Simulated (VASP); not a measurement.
## AlB2N3: single point with PBE

AlB2N3:

```xyz
6
Lattice="-1.3554 1.3554 5.9445 1.3554 -1.3554 5.9445 1.3554 1.3554 -5.9445" Properties=species:S:1:pos:R:3 pbc="T T T"
B     0.0000    0.0000    9.8019
B     0.0000    0.0000    2.0871
N     1.3554    0.0000    2.9722
N     0.0000    1.3554    1.2153
N     0.0000    1.3554    4.7292
Al    0.0000    0.0000    5.9445
```

```json
{
 "Program": "VASP 6.6.1",
 "Task": "single point",
 "Functional": "PBE",
 "Potentials or basis": "VASP PAW PBE potentials, release 64 (B, N, Al)",
 "Cutoff": "520 eV",
 "k mesh": "12 × 12 × 12",
 "Occupations": "fermi-dirac, width 0.02 eV",
 "Spin": "no spin polarisation",
 "Dipole correction": "no",
 "Further INCAR settings": "ALGO = Normal; EDIFF = 1e-07; NBANDS = 21"
}
```

```
Pressure               : 4.7 GPa
Largest force          : 0.268 eV/Å
Band gap on the k mesh : 3.25 eV (least direct gap 3.61 eV)
```

Forces on the atoms (eV/Å):
```
B    0.000  0.000  0.049
B    0.000  0.000 -0.049
N    0.000  0.000  0.000
N    0.000  0.000  0.268
N    0.000  0.000 -0.268
Al   0.000  0.000  0.000
```

Stress tensor (GPa, compression positive):
```
4.31 0.00 0.00
0.00 4.31 0.00
0.00 0.00 5.42
```

Levels at points of the mesh, in eV from the valence-band top:
| k point | band 8 | band 9 | band 10 | band 11 | band 12 | band 13 | band 14 | band 15 | band 16 | band 17 |
| --- | --- | --- | --- | --- | --- | --- | --- | --- | --- | --- |
| (0.00, 0.00, 0.00) | -2.61 | -2.61 | -0.33 | 0.00 | 0.00 | 4.50 | 4.74 | 6.04 | 8.14 | 9.74 |
| (0.50, 0.00, 0.00) | -3.12 | -2.53 | -2.37 | -1.63 | -0.32 | 6.16 | 7.65 | 8.11 | 8.91 | 9.96 |
| (0.50, 0.50, 0.00) | -5.21 | -5.01 | -4.47 | -3.97 | -3.41 | 3.25 | 5.17 | 6.76 | 7.51 | 11.04 |
| (0.50, 0.50, 0.50) | -2.30 | -2.30 | -1.97 | -0.30 | -0.30 | 3.30 | 6.06 | 7.34 | 8.42 | 9.46 |

Wall time 11 min on 1 thread of Intel Xeon 8259CL, with other jobs on the host, peak memory 0.39 GiB.

Caveat: the cell stands under pressure. A k mesh can miss the band edges.
